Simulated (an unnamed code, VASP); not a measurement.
# C: VASP beside the unnamed code

```xyz
2
Lattice="1.2280 0.7090 3.3470 -1.2280 0.7090 3.3470 0.0000 -1.4180 3.3470" Properties=species:S:1:pos:R:3 pbc="T T T"
C     0.0000    0.0000    1.6467
C     0.0000    0.0000    8.3943
```

Alike in both runs: task electric field gradients; functional r2SCAN; k mesh 17 × 17 × 17; occupations fermi-dirac, width 0.03 eV; no spin polarisation.

|  | VASP | unnamed code |
| --- | --- | --- |
| version | VASP 6.6.1 | unnamed code |
| potentials or method | VASP PAW PBE potentials, release 64 (C) | PAW with the unnamed code's default frozen-core files, scalar-relativistic |
| plane-wave cutoff (eV) | 520 | 500 |
| valence electrons in the cell | 8 | 8 |

|  | VASP | unnamed code | unnamed code less VASP |
| --- | --- | --- | --- |
| pressure (GPa) | 0.9 | 0.2 | -0.69 |
| traceless stress, the component that is largest in VASP (GPa) | 0.17 | 0.95 | +0.787 |
| rms of the force components (eV/Å) | 0.526 | 0.531 | +0.0053 |
| size of Vzz on the site where it differs most (V/Å²) | 32.4 | 24.9 | -7.50 |

VASP's potentials were made for PBE, not for r2SCAN. Atom by atom the forces differ by 0.005 eV/Å (rms over components).

Run times:

- unnamed code: 6.5 s of wall time on 1 thread (processor not recorded), started by `dft run input.yaml --threads 1 --pin off --max-ram 2048MiB --backend cpu --events-out ev --progress --plain --runs-dir out`.

Each time is that of a single run on a shared host, so it is rough. A run may also have computed things that aren't shown. The unnamed code was a development build. These times show the scale of the cost.
